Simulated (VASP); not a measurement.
A run of VASP 6.6.1:

The input POSCAR:

```
BaF2
1.0
    0.0000000000      3.1180826600      3.1180826600
    3.1180826600      0.0000000000      3.1180826600
    3.1180826600      3.1180826600      0.0000000000
Ba F
1 2
Direct
    0.0000000000      0.0000000000      0.0000000000
    0.2500000000      0.2500000000      0.2500000000
    0.7500000000      0.7500000000      0.7500000000
```

INCAR.step1

```
SYSTEM = BaF2
ALGO = Normal ; EDIFF = 1E-5
EDIFFG = -0.01 ; ENCUT = 580
GGA = PE ; GGA_COMPAT = .False.
IBRION = 2 ; ISMEAR = -1
LASPH = .True. ; LCHARG = .False.
LREAL = .False. ; LWAVE = .True.
NELM = 120 ; NELMIN = 4
NSW = 100 ; PREC = Accurate
SIGMA = 0.02
```

INCAR.step2

```
SYSTEM = BaF2
ALGO = Normal ; EDIFF = 1E-7
EDIFFG = -0.01 ; ENCUT = 580
GGA_COMPAT = .False. ; IBRION = 2
ISIF = 2 ; ISMEAR = -1
ISTART = 1 ; LASPH = .True.
LCHARG = .False. ; LMIXTAU = .True.
LREAL = .False. ; LWAVE = .False.
METAGGA = R2SCAN ; NELM = 120
NELMIN = 4 ; NSW = 50
PREC = Accurate ; SIGMA = 0.02
```

KPOINTS

```
k-points
0
Gamma
  8 8 8
  0 0 0
```

Potentials or basis: VASP PAW PBE potentials, release 64 (Ba_sv, F).

The run is started by

```sh
$ cat potpaw_PBE.64/Ba_sv/POTCAR potpaw_PBE.64/F/POTCAR > POTCAR
$ cp INCAR.step1 INCAR
$ mpirun -np 1 vasp_std > vasp.out
$ cp INCAR.step2 INCAR
$ mpirun -np 1 vasp_std > vasp.out
```

Hardware: 1 thread of Oxide Virtual Turin-like Processor, on a shared host.

Problem. How long does it take, and how much memory?

Solution. It took 3.7 min on 1 thread of Oxide Virtual Turin-like Processor (shared host), peak memory 0.19 GiB. Counts: k points 29, ion steps 1.
